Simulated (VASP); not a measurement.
# MoSeS in VASP: single point with PBEsol+D4

Aim: the single point of MoSeS with PBEsol+D4.

Program: VASP 6.6.1. These are calculated values, not measurements. Logs are shortened: lines on timing, memory, paths and dates and some standing lists are left out, and cuts for length are marked.

**1. The cell of the first run**

The cell holds a slab with vacuum, 3 atoms: a = 3.236 Å, b = 3.236 Å, c = 24.520 Å, α = 90.00°, β = 90.00°, γ = 120.00°.

**2. Single point, PBEsol+D4**

INCAR

```
  ALGO = Normal
  DIPOL = 0.5 0.5 0.632
  EDIFF = 1E-6
  ENCUT = 400
  GGA = PS
  GGA_COMPAT = False
  IDIPOL = 3
  ISIF = 2
  ISMEAR = 0
  IVDW = 13
  LASPH = True
  LCHARG = True
  LDIPOL = True
  LELF = True
  LREAL = False
  LVACPOTAV = True
  LVHAR = True
  LWAVE = False
  NBANDS = 20
  NELM = 120
  NELMDL = -8
  PREC = Accurate
  SIGMA = 0.04
```

KPOINTS

```
k-points
0
Gamma
  12 12 1
```

POSCAR

```
MoSeS
1.0
    3.2356025453      0.0000000000      0.0000000000
   -1.6178012726      2.8021140008      0.0000000000
    0.0000000000      0.0000000000     24.5200000000
S Mo Se
1 1 1
Direct
    0.6666666667      0.3333333333      0.5676602848
    0.3333333333      0.6666666667      0.6291157532
    0.6666666667      0.3333333333      0.6977851751
```

Potentials or basis: VASP PAW PBE potentials, release 64 (S, Mo_sv, Se).

On the command line:

```
cat potpaw_PBE.64/S/POTCAR potpaw_PBE.64/Mo_sv/POTCAR potpaw_PBE.64/Se/POTCAR > POTCAR
mpirun -np 1 vasp_std > vasp.out
```

OUTCAR:

```text
EDIFF = 1E-6
   ENCUT = 400
   GGA = PS
   ISIF = 2
   ISMEAR = 0
   IVDW = 13
   LASPH = True
   LREAL = False
   NELM = 120
   NELMDL = -8
   PREC = Accurate

 ion  position               nearest neighbor table
   1  0.667  0.333  0.568-   2 2.40   2 2.40   2 2.40
   2  0.333  0.667  0.629-   1 2.40   1 2.40   1 2.40   3 2.51   3 2.51   3 2.51
   3  0.667  0.333  0.698-   2 2.51   2 2.51   2 2.51

  LATTYP: Found a hexagonal cell.
 ALAT       =     3.2356025453
 C/A-ratio  =     7.5781866458

  Lattice vectors:

 A1 = (   3.2356025453,   0.0000000000,   0.0000000000)
 A2 = (  -1.6178012726,   2.8021140008,   0.0000000000)
 A3 = (   0.0000000000,   0.0000000000,  24.5200000000)

Analysis of symmetry for initial positions (statically):
=====================================================================
 Subroutine PRICEL returns:
 Original cell was already a primitive cell.

 Routine SETGRP: Setting up the symmetry group for a
 hexagonal supercell.

 Subroutine GETGRP returns: Found  6 space group operations
 (whereof  6 operations were pure point group operations)
 out of a pool of 24 trial point group operations.

The static configuration has the point symmetry C_3v.

Analysis of symmetry for dynamics (positions and initial velocities):
=====================================================================
 Subroutine PRICEL returns:
 Original cell was already a primitive cell.

 Routine SETGRP: Setting up the symmetry group for a
 hexagonal supercell.

 Subroutine GETGRP returns: Found  6 space group operations
 (whereof  6 operations were pure point group operations)
 out of a pool of 24 trial point group operations.

The dynamic configuration has the point symmetry C_3v.

 Subroutine INISYM returns: Found  6 space group operations
 (whereof  6 operations are pure point group operations),
 and found     1 'primitive' translations

----------------------------------------------------------------------------------------

                                     Primitive cell

  volume of cell :     222.3112

  direct lattice vectors                    reciprocal lattice vectors
     3.235602545  0.000000000  0.000000000     0.309061446  0.178436709  0.000000000
    -1.617801273  2.802114001  0.000000000     0.000000000  0.356873418  0.000000000
     0.000000000  0.000000000 24.520000000     0.000000000  0.000000000  0.040783034

  length of vectors
     3.235602545  3.235602545 24.520000000     0.356873418  0.356873418  0.040783034

  position of ions in fractional coordinates (direct lattice)
     0.666666667  0.333333333  0.567660285
     0.333333333  0.666666667  0.629115753
     0.666666667  0.333333333  0.697785175

  ion indices of the primitive-cell ions
   primitive index   ion index
                 1           1
                 2           2
                 3           3

----------------------------------------------------------------------------------------

 KPOINTS: k-points

Automatic generation of k-mesh.
 Grid dimensions read from file:
 generate k-points for:   12   12    1

 Generating k-lattice:

  Cartesian coordinates                     Fractional coordinates (reciprocal lattice)
     0.025755120  0.014869726  0.000000000     0.083333333  0.000000000  0.000000000
     0.000000000  0.029739451  0.000000000     0.000000000  0.083333333  0.000000000
     0.000000000  0.000000000  0.040783034     0.000000000  0.000000000  1.000000000

  Length of vectors
     0.029739451  0.029739451  0.040783034

  Shift w.r.t. Gamma in fractional coordinates (k-lattice)
     0.000000000  0.000000000  0.000000000

 Subroutine IBZKPT returns following result:
 ===========================================

 Found     19 irreducible k-points:

 Following reciprocal coordinates:
            Coordinates               Weight
  0.000000  0.000000  0.000000      1.000000
  0.083333 -0.000000  0.000000      6.000000
  0.166667 -0.000000  0.000000      6.000000
  0.250000 -0.000000  0.000000      6.000000
  0.333333 -0.000000  0.000000      6.000000
  0.416667  0.000000  0.000000      6.000000
[... 11 lines left out ...]
  0.333333  0.250000  0.000000     12.000000
  0.333333  0.333333  0.000000      2.000000
   k-points           NKPTS =     19   k-points in BZ     NKDIM =     19   number of bands    NBANDS=     20
   number of dos      NEDOS =    301   number of ions     NIONS =      3
   total plane-waves  NPLWV =  92160
   dimension x,y,z NGX =    24 NGY =   24 NGZ =  160
   dimension x,y,z NGXF=    48 NGYF=   48 NGZF=  320
   ions per type =               1   1   1
   NGX,Y,Z   is equivalent  to a cutoff of  12.33, 12.33, 10.85 a.u.
   NGXF,Y,Z  is equivalent  to a cutoff of  24.66, 24.66, 21.70 a.u.
 SYSTEM =  unknown system
   PREC   = accura    normal or accurate (medium, high low for compatibility)
   ISTART =      0    job   : 0-new  1-cont  2-samecut
   ICHARG =      2    charge: 1-file 2-atom 10-const
   ISPIN  =      1    spin polarized calculation?
   LNONCOLLINEAR =      F non collinear calculations
   LSORBIT =      F    spin-orbit coupling
   LASPH  =      T    aspherical Exc in radial PAW
   ENCUT  =  400.0 eV  29.40 Ry    5.42 a.u.   5.28  5.28 39.99*2*pi/ulx,y,z
   NELM   =    120;   NELMIN=  2; NELMDL= -8     # of ELM steps
   EDIFF  = 0.1E-05   stopping-criterion for ELM
   LREAL  =      F    real-space projection
   EDIFFG = 0.1E-04   stopping-criterion for IOM
   NSW    =      0    number of steps for IOM
   IBRION =     -1    ionic relax: 0-MD 1-quasi-New 2-CG
   NFREE  =      0    steps in history (QN), initial steepest desc. (CG)
   ISIF   =      2    stress and relaxation
   ISYM   =      2    0-nonsym 1-usesym 2-fastsym
   POTIM  = 0.5000    time-step for ionic-motion
   TEBEG  =    0.0;   TEEND  =   0.0 temperature during run
   PSTRESS=    0.0 pullay stress
   NELECT =      26.0000    total number of electrons
   NUPDOWN=      -1.0000    fix difference up-down
   EMIN   =  10.00;   EMAX   =-10.00  energy-range for DOS
   EFERMI =   0.00;   METHOD = LEGACY
   ISMEAR =     0;   SIGMA  =   0.04  broadening in eV -4-tet -1-fermi 0-gaus
   EFERMI_NEDOS =   21; number of points for ismear=-14 and -15
   IALGO  =     38    algorithm
   IMIX   =      4    mixing-type and parameters
     AMIX     =   0.40;   BMIX     =  1.00
     AMIX_MAG =   1.60;   BMIX_MAG =  1.00
  volume/ion in A,a.u.               =      74.10       500.08
  Fermi-wavevector in a.u.,A,eV,Ry     =   0.800594  1.512903  8.720657  0.640950
  Thomas-Fermi vector in A             =   1.907919
   LORBIT       =      0    0 simple, 1 ext, 2 COOP (PROOUT), +10 PAW based schemes
   GGA     = PS    functional components
   LHFCALC =     F    Hartree Fock is set to
   AEXX    =    0.0000 exact exchange contribution
   IVDW    =    13    specifies the selected vdW correction
   LEPSILON=     F    determine dielectric tensor
   LRPA    =     F    only Hartree local field effects (RPA)
 non-spin polarized calculation
 Gauss-broadening in eV      SIGMA  =   0.04
  energy-cutoff  :      400.00
  volume of cell :      222.31
 maximum number of plane-waves:      4065
 NGX is ok and might be reduce to    24
   NGX = 11   NGY = 11   NGZ = 79

 dipolmoment           0.000000      0.000000      0.000018 electrons x Angstroem

 number of electron      25.9999998 magnetization

 dipolmoment           0.000000      0.000000     -0.035051 electrons x Angstroem

 Free energy of the ion-electron system (eV)
  ---------------------------------------------------
  ext. energy  EPLUGINS =         0.00000000
  ---------------------------------------------------
  free energy    TOTEN  =       -22.47162918 eV

  energy without entropy =      -22.47162918  energy(sigma->0) =      -22.47162918

 E-fermi :  -2.2429     XC(G=0):  -3.2063

 val. band max:       -2.5767396543   @ k =   0.0000   0.0000   0.0000
 cond. band min:      -1.0655395550   @ k =   0.3333   0.3333   0.0000
 fundamental gap:      1.5112000993
 Fermi energy:        -2.2429305416

 k-point     1 :       0.0000    0.0000    0.0000
  band No.  band energies     occupation
      1     -63.3151      2.00000
      2     -37.5131      2.00000
      3     -37.3100      2.00000
      4     -37.3100      2.00000
      5     -16.9141      2.00000
      6     -15.5300      2.00000
[... 12 lines left out ...]
     19       3.0215      0.00000
     20       3.0894      0.00000

 k-point     2 :       0.0833   -0.0000    0.0000
  band No.  band energies     occupation
      1     -63.3130      2.00000
      2     -37.5086      2.00000
      3     -37.3323      2.00000
      4     -37.3152      2.00000
      5     -16.8137      2.00000
      6     -15.4825      2.00000
[... 12 lines left out ...]
     19       3.2223      0.00000
     20       3.2269      0.00000

 k-point     3 :       0.1667   -0.0000    0.0000
  band No.  band energies     occupation
      1     -63.3073      2.00000
      2     -37.4964      2.00000
      3     -37.3925      2.00000
      4     -37.3290      2.00000
      5     -16.5270      2.00000
      6     -15.3475      2.00000
[... 12 lines left out ...]
     19       3.6125      0.00000
     20       3.6473      0.00000

 k-point     4 :       0.2500   -0.0000    0.0000
  band No.  band energies     occupation
      1     -63.2996      2.00000
      2     -37.4798      2.00000
      3     -37.4734      2.00000
      4     -37.3477      2.00000
      5     -16.0990      2.00000
      6     -15.1490      2.00000
[... 314 lines left out ...]
 k-point    18 :       0.3333    0.2500    0.0000
  band No.  band energies     occupation
      1     -63.2813      2.00000
      2     -37.5776      2.00000
      3     -37.4777      2.00000
      4     -37.4400      2.00000
      5     -14.8535      2.00000
      6     -14.5562      2.00000
[... 12 lines left out ...]
     19       5.2824      0.00000
     20       6.4378      0.00000

 k-point    19 :       0.3333    0.3333    0.0000
  band No.  band energies     occupation
      1     -63.2802      2.00000
      2     -37.5543      2.00000
      3     -37.5144      2.00000
      4     -37.4377      2.00000
      5     -14.7751      2.00000
      6     -14.5113      2.00000
[... 12 lines left out ...]
     19       4.5859      0.00000
     20       6.8190      0.00000

------------------------ aborting loop because EDIFF is reached ----------------------------------------

  DFT-D4 for vdW energy calculation

  Edisp (eV):   -0.52630

  FORCE on cell =-STRESS in cart. coord.  units (eV):
  Direction    XX          YY          ZZ          XY          YZ          ZX
  --------------------------------------------------------------------------------------
  -------------------------------------------------------------------------------------
  Total      -1.36412    -1.36412     0.06213    -0.00000     0.00000     0.00000
  in kB      -9.83108    -9.83108     0.44773    -0.00000     0.00000     0.00000
  external pressure =       -6.40 kB  Pullay stress =        0.00 kB

 VOLUME and BASIS-vectors are now :
 -----------------------------------------------------------------------------
  energy-cutoff  :      400.00
  volume of cell :      222.31
      direct lattice vectors                 reciprocal lattice vectors
     3.235602545  0.000000000  0.000000000     0.309061446  0.178436709  0.000000000
    -1.617801273  2.802114001  0.000000000     0.000000000  0.356873418  0.000000000
     0.000000000  0.000000000 24.520000000     0.000000000  0.000000000  0.040783034

 POSITION                                       TOTAL-FORCE (eV/Angst)
 -----------------------------------------------------------------------------------
      1.61780      0.93404     13.91903        -0.000000      0.000000     -0.068649
     -0.00000      1.86808     15.42592        -0.000000      0.000000      0.030016
      1.61780      0.93404     17.10969         0.000000      0.000000      0.038633
 -----------------------------------------------------------------------------------
    total drift:                                0.000000     -0.000000      0.000079

  FREE ENERGIE OF THE ION-ELECTRON SYSTEM (eV)
  ---------------------------------------------------
  free  energy   TOTEN  =       -22.9979319029 eV

  energy  without entropy=      -22.9979319029  energy(sigma->0) =      -22.99793190

 vacuum level on the upper side and lower side of the slab         2.728         3.428
```

It took 86 s on 1 thread of Intel Xeon 8481C, shared host; peak memory 0.3 GiB.

Results:

```
Free energy                : -22.9979 eV
Largest force              : 0.069 eV/Å
Band gap on the k mesh     : 1.51 eV (least direct gap 1.58 eV)
Dispersion energy per atom : -0.175 eV
```

Forces in eV/Å, atoms in the order of the input:
```
S    0.000  0.000 -0.069
Mo   0.000  0.000  0.030
Se   0.000  0.000  0.039
```

Levels at points of the mesh, in eV from the valence-band top:
```tsv
k point	band 9	band 10	band 11	band 12	band 13	band 14	band 15	band 16	band 17	band 18
(0.00, 0.00, 0.00)	-2.61	-1.91	-1.30	-1.30	0.00	2.84	2.84	3.21	3.21	4.86
(0.50, 0.00, 0.00)	-4.00	-3.10	-1.88	-0.82	-0.67	2.07	2.51	3.71	4.28	5.80
```

Caveat: the PAW data sets were made with another functional, which shifts forces and pressure a little.
